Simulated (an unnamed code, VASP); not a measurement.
## Ag: VASP beside the unnamed code

INCAR

```
SYSTEM = Ag
ALGO     = Normal         ! electronic algorithm
EDIFF    = 1E-7           ! SCF threshold, eV
EDIFFG   = -0.04          ! ionic threshold
ENCUT    = 630            ! plane-wave cutoff, eV
GGA      = PE             ! functional
GGA_COMPAT= .False.      
IBRION   = 2              ! ionic algorithm
ISIF     = 3              ! what is computed and relaxed
ISMEAR   = 0              ! smearing method
LASPH    = .True.         ! aspherical terms in the spheres
LCHARG   = .False.        ! write CHGCAR
LREAL    = .False.        ! projectors in reciprocal space
LWAVE    = .False.        ! write WAVECAR
NELM     = 120            ! most SCF steps
NELMIN   = 4            
NSW      = 90             ! ionic steps
PREC     = Accurate       ! precision mode
SIGMA    = 0.1            ! smearing width, eV
```

Contents of KPOINTS:

```
k-points
0
Gamma
  6 6 8
  0 0 0
```

Contents of POSCAR:

```
Ag
1.0
    1.6984651100     -1.9196869200      0.0000000000
    1.6984651100      1.9196869200      0.0000000000
    0.0000000000      0.0000000000      2.4752386100
Ag
1
Direct
    0.5000000000      0.5000000000      0.5000000000
```

Input for the unnamed code:

```yaml
crystal:
  lattice:
    - [1.69846511, -1.91968692, 0.0]
    - [1.69846511, 1.91968692, 0.0]
    - [0.0, 0.0, 2.47523861]
  atoms:
    - { symbol: Ag, position: [0.5, 0.5, 0.5] }
basis:
  ecutwfc: 420
kpoints:
  mp_grid: { grid: [6, 6, 8] }
hamiltonian:
  xc: pbe
scf:
  occupations: { method: gaussian, width: 0.1 }
  lower_state_search: "off"
output:
  forces: true
  stress: true
  eigenvalues: true
relax:
  adjacent_minimum: "off"
  f_tol: 0.04
  max_steps: 70
  cell: { stress_tol: 0.4 }
```

Alike in both runs: task relaxation of cell and atoms; functional PBE; k mesh 6 × 6 × 8; occupations gaussian, width 0.1 eV; no spin polarisation.

```csv
,VASP,unnamed code
version,VASP 6.6.1,unnamed code
potentials or method,"VASP PAW PBE potentials, release 64 (Ag_sv_GW), cutoff 630 eV","scalar-relativistic, plane waves, PAW"
valence electrons in the cell,19,19
```

|  | VASP | unnamed code | unnamed code less VASP |
| --- | --- | --- | --- |
| gap on the k mesh at the Fermi level, each at its own relaxed structure (eV) | none | none | - |
| relaxed volume (Å³/atom) | 19.27 | 19.64 | +0.372 |
| relaxed length of the cell vector where the two differ most in proportion (Å) | 2.770 | 2.797 | +0.0274 |

A gap of «none» marks a metal or a gap that the smearing closes.

The k mesh is coarse, so the values compare programs but aren't converged. Noted on VASP's run: the volume moved by over 15 %.

Time and hardware:

|  | VASP | unnamed code |
| --- | --- | --- |
| wall time | not given | 24 s |
| run on | 1 core | 1 thread |
| processor | AMD EPYC 9R45 (Zen 5) | Arm Neoverse N1 |
| launch command | `mpirun -np 1 vasp_std > vasp.out` | `dft run input.yaml --threads 1 --pin off --max-ram 2560MiB --backend cpu --events-out ev --progress --plain --runs-dir out` |

Each run was timed once on a host shared with other jobs, which can slow it. The unnamed code's time covers its whole relaxation, of 12 steps. The unnamed code was a development build.
